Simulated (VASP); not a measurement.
# BaPb2 (Fm-3m) in VASP: single point with PBEsol

Aim: the single point of BaPb2 with PBEsol.

All numbers are computed with VASP 6.6.1; they aren't measurements. Logs are shortened: lines on timing, memory, paths and dates and some standing lists are left out, and cuts for length are marked.

**1. The cell of the first run**

The structure is cubic, space group Fm-3m (No. 225). Conventional cell: a = 7.633 Å, b = 7.633 Å, c = 7.633 Å, α = 90.00°, β = 90.00°, γ = 90.00°. Within 4.3 Å of Ba (site symmetry m-3m) lie 8 Pb at 3.31 Å. Within 4.3 Å of Pb (site symmetry -43m) lie 4 Ba at 3.31 Å and 6 Pb at 3.82 Å.

**2. Single point, PBEsol**

Input file POSCAR:

```
BaPb2
1.0
    0.0000000000      3.8165730000      3.8165730000
    3.8165730000      0.0000000000      3.8165730000
    3.8165730000      3.8165730000      0.0000000000
Ba Pb
1 2
Direct
    0.0000000000      0.0000000000      0.0000000000
    0.2500000000      0.2500000000      0.2500000000
    0.7500000000      0.7500000000      0.7500000000
```

Input file INCAR.step1:

```
ALGO     = Normal         # electronic algorithm
EDIFF    = 1E-6           # SCF threshold, eV
ENCUT    = 400            # plane-wave cutoff, eV
GGA      = PS             # functional
GGA_COMPAT= False        
ISIF     = 2              # what is computed and relaxed
ISMEAR   = -1             # smearing method
LASPH    = True           # aspherical terms in the spheres
LCHARG   = True           # write CHGCAR
LORBIT   = 11             # projections on sites
LREAL    = False          # projectors in reciprocal space
LWAVE    = False          # write WAVECAR
NBANDS   = 26             # bands
NEDOS    = 2001           # points of the DOS
NELM     = 120            # most SCF steps
PREC     = Accurate       # precision mode
SIGMA    = 0.0981         # smearing width, eV
```

Input file KPOINTS.step1:

```
k-points
0
Gamma
  8 8 8
```

Input file INCAR.step2:

```
ALGO     = Normal         # electronic algorithm
EDIFF    = 1E-6           # SCF threshold, eV
ENCUT    = 400            # plane-wave cutoff, eV
GGA      = PS             # functional
GGA_COMPAT= False        
ICHARG   = 11             # starting density
ISIF     = 2              # what is computed and relaxed
ISMEAR   = -5             # smearing method
LASPH    = True           # aspherical terms in the spheres
LCHARG   = False          # write CHGCAR
LORBIT   = 11             # projections on sites
LREAL    = False          # projectors in reciprocal space
LWAVE    = False          # write WAVECAR
NEDOS    = 1001           # points of the DOS
NELM     = 120            # most SCF steps
PREC     = Accurate       # precision mode
SIGMA    = 0.0981         # smearing width, eV
```

Input file KPOINTS.step2:

```
k-points
0
Gamma
  12 12 12
```

Potentials or basis: VASP PAW PBE potentials, release 64 (Ba_sv, Pb_d).

Launch:

```console
> cat potpaw_PBE.64/Ba_sv/POTCAR potpaw_PBE.64/Pb_d/POTCAR > POTCAR
> cp INCAR.step1 INCAR
> cp KPOINTS.step1 KPOINTS
> mpirun -np 1 vasp_std > vasp.out
> cp INCAR.step2 INCAR
> cp KPOINTS.step2 KPOINTS
> mpirun -np 1 vasp_std > vasp.out
```

OUTCAR:

```text
EDIFF = 1E-6
   ENCUT = 400
   GGA = PS
   ICHARG = 11
   ISIF = 2
   ISMEAR = -5
   LASPH = True
   LORBIT = 11
   LREAL = False
   NELM = 120
   PREC = Accurate

 ion  position               nearest neighbor table
   1  0.000  0.000  0.000-   3 3.31   3 3.31   3 3.31   2 3.31   3 3.31   2 3.31   2 3.31   2 3.31

   2  0.250  0.250  0.250-   1 3.31   1 3.31   1 3.31   1 3.31   3 3.82   3 3.82   3 3.82   3 3.82
                             3 3.82   3 3.82
   3  0.750  0.750  0.750-   1 3.31   1 3.31   1 3.31   1 3.31   2 3.82   2 3.82   2 3.82   2 3.82
                             2 3.82   2 3.82

  LATTYP: Found a face centered cubic cell.
 ALAT       =     7.6331460000

  Lattice vectors:

 A1 = (   0.0000000000,   3.8165730000,   3.8165730000)
 A2 = (   3.8165730000,   0.0000000000,   3.8165730000)
 A3 = (   3.8165730000,   3.8165730000,   0.0000000000)

Analysis of symmetry for initial positions (statically):
=====================================================================
 Subroutine PRICEL returns:
 Original cell was already a primitive cell.

 Routine SETGRP: Setting up the symmetry group for a
 face centered cubic supercell.

 Subroutine GETGRP returns: Found 48 space group operations
 (whereof 48 operations were pure point group operations)
 out of a pool of 48 trial point group operations.

The static configuration has the point symmetry O_h .

Analysis of symmetry for dynamics (positions and initial velocities):
=====================================================================
 Subroutine PRICEL returns:
 Original cell was already a primitive cell.

 Routine SETGRP: Setting up the symmetry group for a
 face centered cubic supercell.

 Subroutine GETGRP returns: Found 48 space group operations
 (whereof 48 operations were pure point group operations)
 out of a pool of 48 trial point group operations.

The dynamic configuration has the point symmetry O_h .

 Subroutine INISYM returns: Found 48 space group operations
 (whereof 48 operations are pure point group operations),
 and found     1 'primitive' translations

----------------------------------------------------------------------------------------

                                     Primitive cell

  volume of cell :     111.1862

  direct lattice vectors                    reciprocal lattice vectors
     0.000000000  3.816573000  3.816573000    -0.131007582  0.131007582  0.131007582
     3.816573000  0.000000000  3.816573000     0.131007582 -0.131007582  0.131007582
     3.816573000  3.816573000  0.000000000     0.131007582  0.131007582 -0.131007582

  length of vectors
     5.397449298  5.397449298  5.397449298     0.226911788  0.226911788  0.226911788

  position of ions in fractional coordinates (direct lattice)
     0.000000000  0.000000000  0.000000000
     0.250000000  0.250000000  0.250000000
     0.750000000  0.750000000  0.750000000

  ion indices of the primitive-cell ions
   primitive index   ion index
                 1           1
                 2           2
                 3           3

----------------------------------------------------------------------------------------

 KPOINTS: k-points

Automatic generation of k-mesh.
 Grid dimensions read from file:
 generate k-points for:   12   12   12

 Generating k-lattice:

  Cartesian coordinates                     Fractional coordinates (reciprocal lattice)
    -0.010917298  0.010917298  0.010917298     0.083333333  0.000000000  0.000000000
     0.010917298 -0.010917298  0.010917298     0.000000000  0.083333333  0.000000000
     0.010917298  0.010917298 -0.010917298     0.000000000  0.000000000  0.083333333

  Length of vectors
     0.018909316  0.018909316  0.018909316

  Shift w.r.t. Gamma in fractional coordinates (k-lattice)
     0.000000000  0.000000000  0.000000000

 TETIRR: Found    247 inequivalent tetrahedra from    10368

 Subroutine IBZKPT returns following result:
 ===========================================

 Found     72 irreducible k-points:

 Following reciprocal coordinates:
            Coordinates               Weight
  0.000000  0.000000  0.000000      1.000000
  0.083333  0.000000  0.000000      8.000000
  0.166667  0.000000  0.000000      8.000000
  0.250000  0.000000  0.000000      8.000000
  0.333333  0.000000  0.000000      8.000000
  0.416667  0.000000  0.000000      8.000000
[... 16 lines left out ...]
  0.500000  0.166667  0.000000     24.000000
 -0.416667  0.166667  0.000000     24.000000
 [... further k-points ...]
   k-points           NKPTS =     72   k-points in BZ     NKDIM =     72   number of bands    NBANDS=     23
   number of dos      NEDOS =   1001   number of ions     NIONS =      3
   total plane-waves  NPLWV =  46656
   dimension x,y,z NGX =    36 NGY =   36 NGZ =   36
   dimension x,y,z NGXF=    72 NGYF=   72 NGZF=   72
   ions per type =               1   2
   NGX,Y,Z   is equivalent  to a cutoff of  11.09, 11.09, 11.09 a.u.
   NGXF,Y,Z  is equivalent  to a cutoff of  22.18, 22.18, 22.18 a.u.
 SYSTEM =  unknown system
   PREC   = accura    normal or accurate (medium, high low for compatibility)
   ISTART =      0    job   : 0-new  1-cont  2-samecut
   ICHARG =     11    charge: 1-file 2-atom 10-const
   ISPIN  =      1    spin polarized calculation?
   LNONCOLLINEAR =      F non collinear calculations
   LSORBIT =      F    spin-orbit coupling
   LASPH  =      T    aspherical Exc in radial PAW
   ENCUT  =  400.0 eV  29.40 Ry    5.42 a.u.   8.80  8.80  8.80*2*pi/ulx,y,z
   NELM   =    120;   NELMIN=  2; NELMDL=  0     # of ELM steps
   EDIFF  = 0.1E-05   stopping-criterion for ELM
   LREAL  =      F    real-space projection
   EDIFFG = 0.1E-04   stopping-criterion for IOM
   NSW    =      0    number of steps for IOM
   IBRION =     -1    ionic relax: 0-MD 1-quasi-New 2-CG
   NFREE  =      0    steps in history (QN), initial steepest desc. (CG)
   ISIF   =      2    stress and relaxation
   ISYM   =      2    0-nonsym 1-usesym 2-fastsym
   POTIM  = 0.5000    time-step for ionic-motion
   TEBEG  =    0.0;   TEEND  =   0.0 temperature during run
   PSTRESS=    0.0 pullay stress
   NELECT =      38.0000    total number of electrons
   NUPDOWN=      -1.0000    fix difference up-down
   EMIN   =  10.00;   EMAX   =-10.00  energy-range for DOS
   EFERMI =   0.00;   METHOD = LEGACY
   ISMEAR =    -5;   SIGMA  =   0.10  broadening in eV -4-tet -1-fermi 0-gaus
   EFERMI_NEDOS =   21; number of points for ismear=-14 and -15
   IALGO  =     38    algorithm
   IMIX   =      4    mixing-type and parameters
     AMIX     =   0.40;   BMIX     =  1.00
     AMIX_MAG =   1.60;   BMIX_MAG =  1.00
  volume/ion in A,a.u.               =      37.06       250.11
  Fermi-wavevector in a.u.,A,eV,Ry     =   1.144597  2.162974 17.825012  1.310101
  Thomas-Fermi vector in A             =   2.281288
   LORBIT       =     11    0 simple, 1 ext, 2 COOP (PROOUT), +10 PAW based schemes
   GGA     = PS    functional components
   LHFCALC =     F    Hartree Fock is set to
   AEXX    =    0.0000 exact exchange contribution
   IVDW    =     0    specifies the selected vdW correction
   LEPSILON=     F    determine dielectric tensor
   LRPA    =     F    only Hartree local field effects (RPA)
 non-spin polarized calculation
 Fermi weights with tetrahedron method with Bloechl corrections
  energy-cutoff  :      400.00
  volume of cell :      111.19
 maximum number of plane-waves:      2044

 number of electron      37.9999983 magnetization

 Free energy of the ion-electron system (eV)
  ---------------------------------------------------
  ext. energy  EPLUGINS =         0.00000000
  ---------------------------------------------------
  free energy    TOTEN  =       -10.06811371 eV

  energy without entropy =      -10.06811371  energy(sigma->0) =      -10.06811371

 E-fermi :   4.2338     XC(G=0):  -9.2637

 val. band max:        4.3745989037   @ k =  -0.2500   0.4167   0.1667
 cond. band min:       4.1600551536   @ k =   0.3333   0.1667   0.0833
 fundamental gap:     -0.2145437502
 Fermi energy:         4.2337533223

 k-point     1 :       0.0000    0.0000    0.0000
  band No.  band energies     occupation
      1     -23.3823      2.00000
      2     -12.6152      2.00000
      3     -12.6152      2.00000
      4     -12.6152      2.00000
      5     -12.5754      2.00000
      6     -12.5754      2.00000
[... 15 lines left out ...]
     22       6.8378      0.00000
     23       6.8378      0.00000

 k-point     2 :       0.0833    0.0000    0.0000
  band No.  band energies     occupation
      1     -23.3819      2.00000
      2     -12.6129      2.00000
      3     -12.6129      2.00000
      4     -12.6084      2.00000
      5     -12.5719      2.00000
      6     -12.5719      2.00000
[... 15 lines left out ...]
     22       6.5533      0.00000
     23       7.4687      0.00000

 k-point     3 :       0.1667    0.0000    0.0000
  band No.  band energies     occupation
      1     -23.3807      2.00000
      2     -12.6059      2.00000
      3     -12.6059      2.00000
      4     -12.5892      2.00000
      5     -12.5619      2.00000
      6     -12.5619      2.00000
[... 15 lines left out ...]
     22       5.9997      0.00000
     23       8.0428      0.00000
[... 495 lines left out ...]
 k-point    23 :       0.5000    0.1667    0.0000
  band No.  band energies     occupation
      1     -23.3752      2.00000
      2     -12.5612      2.00000
      3     -12.5573      2.00000
      4     -12.5230      2.00000
      5     -12.5174      2.00000
      6     -12.5099      2.00000
[... 15 lines left out ...]
     22       5.6799      0.00000
     23       7.3638      0.00000

 k-point    24 :      -0.4167    0.1667    0.0000
  band No.  band energies     occupation
      1     -23.3751      2.00000
      2     -12.5639      2.00000
      3     -12.5508      2.00000
      4     -12.5227      2.00000
      5     -12.5141      2.00000
      6     -12.5056      2.00000
[... 15 lines left out ...]
     22       6.0097      0.00000
     23       7.4652      0.00000

 [... further k-points ...]

------------------------ aborting loop because EDIFF is reached ----------------------------------------

  FORCE on cell =-STRESS in cart. coord.  units (eV):
  Direction    XX          YY          ZZ          XY          YZ          ZX
  --------------------------------------------------------------------------------------
  -------------------------------------------------------------------------------------
  Total        1.9228919      1.9228919      1.9228919      0.0000000      0.0000000      0.0000000
  in kB       27.7086097     27.7086097     27.7086097      0.0000000      0.0000000      0.0000000
  external PRESSURE =      27.7086097 kB  Pullay stress =       0.0000000 kB

 VOLUME and BASIS-vectors are now :
 -----------------------------------------------------------------------------
  energy-cutoff  :      400.00
  volume of cell :      111.19
      direct lattice vectors                 reciprocal lattice vectors
     0.000000000  3.816573000  3.816573000    -0.131007582  0.131007582  0.131007582
     3.816573000  0.000000000  3.816573000     0.131007582 -0.131007582  0.131007582
     3.816573000  3.816573000  0.000000000     0.131007582  0.131007582 -0.131007582

 POSITION                                       TOTAL-FORCE (eV/Angst)
 -----------------------------------------------------------------------------------
      0.00000      0.00000      0.00000        -0.000000     -0.000000      0.000000
      1.90829      1.90829      1.90829        -0.000000     -0.000000     -0.000000
      5.72486      5.72486      5.72486         0.000000      0.000000      0.000000
 -----------------------------------------------------------------------------------
    total drift:                                0.000000      0.000000      0.000000

  FREE ENERGIE OF THE ION-ELECTRON SYSTEM (eV)
  ---------------------------------------------------
  free  energy   TOTEN  =       -10.0681137076 eV

  energy  without entropy=      -10.0681137076  energy(sigma->0) =      -10.06811371

 total charge

# of ion       s       p       d       tot
------------------------------------------
    1        2.042   5.543   0.525   8.110
    2        1.348   0.870   9.789  12.007
    3        1.348   0.870   9.789  12.007
--------------------------------------------------
tot          4.738   7.283  20.104  32.125
```

Wall time 2.1 min (1 thread of Intel Xeon 8481C, shared host); peak memory 0.27 GiB.

What came out:

* Valence electrons inside the program's atomic spheres: Ba 8.11; Pb 12.01

Caveat: the PAW data sets were made with another functional, which shifts forces and pressure a little; spin-orbit coupling is left out, which moves the levels of the heavy elements.
